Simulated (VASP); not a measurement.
# Ga11N10: single point with PBEsol

Ga11N10, a slab with vacuum:

```
Ga N
1.0
     4.49823    0.00000    0.00000
    -2.24912    5.02917    0.00000
     0.00000    0.00000   25.05835
Ga N
11 10
Direct
  0.80729 0.44808 0.31084
  0.39021 0.80283 0.33766
  0.09289 0.19193 0.37714
  0.79156 0.59995 0.42091
  0.49691 0.00141 0.45931
  0.19216 0.39998 0.49999
  0.89547 0.79858 0.54069
  0.59152 0.20006 0.57910
  0.30104 0.60804 0.62283
  0.98733 0.99724 0.66235
  0.75920 0.35187 0.68916
  0.77516 0.10093 0.32056
  0.49436 0.50269 0.35871
  0.18946 0.89748 0.40021
  0.89681 0.30047 0.43934
  0.59255 0.70022 0.48056
  0.29230 0.09972 0.51947
  0.99632 0.49946 0.56068
  0.69191 0.90254 0.59981
  0.39162 0.29742 0.64136
  0.07392 0.69909 0.67931
```

| Item | Value |
| --- | --- |
| Program | VASP 6.6.1 |
| Task | single point |
| Functional | PBEsol |
| Potentials or basis | VASP PAW PBE potentials, release 64 (Ga_d, N) |
| Cutoff | 520 eV |
| k mesh | 7 × 5 × 1 |
| Occupations | gaussian, width 0.05 eV |
| Spin | no spin polarisation |

The largest force is 0.026 eV/Å and the band gap on the k mesh is zero (an odd number of electrons rules out a gap without spin polarisation).

Forces in eV/Å, atoms in the order of the input:
```
Ga   0.005 -0.016  0.001
Ga   0.015  0.009 -0.006
Ga   0.008 -0.006 -0.007
Ga   0.005  0.005  0.000
Ga  -0.001 -0.003 -0.004
Ga   0.001  0.001  0.000
Ga  -0.001  0.002  0.004
Ga   0.005 -0.005 -0.001
Ga   0.008  0.005  0.007
Ga   0.014 -0.009  0.006
Ga   0.005  0.016 -0.001
N   -0.021  0.009  0.012
N   -0.002 -0.004  0.001
N   -0.005  0.004  0.005
N   -0.004  0.001  0.007
N    0.000 -0.002 -0.002
N    0.000  0.002  0.002
N   -0.003 -0.001 -0.007
N   -0.005 -0.004 -0.004
N   -0.002  0.004  0.000
N   -0.021 -0.009 -0.012
```

Levels at points of the mesh, in eV from the Fermi level:
| k point | band 94 | band 95 | band 96 | band 97 | band 98 | band 99 | band 100 | band 101 |
| --- | --- | --- | --- | --- | --- | --- | --- | --- |
| (0.00, 0.00, 0.00) | -0.77 | -0.58 | -0.51 | 0.10 | 2.06 | 2.24 | 2.57 | 3.43 |

Wall time 40 min on 1 thread of AMD EPYC 9R45 96-Core Processor (Zen 5), with other jobs on the host, peak memory 1.1 GiB.

Caveat: the PAW data sets were made with another functional, which shifts forces and pressure a little; an odd number of electrons without spin polarisation forces a metal; a magnetic or distorted state may lie lower.
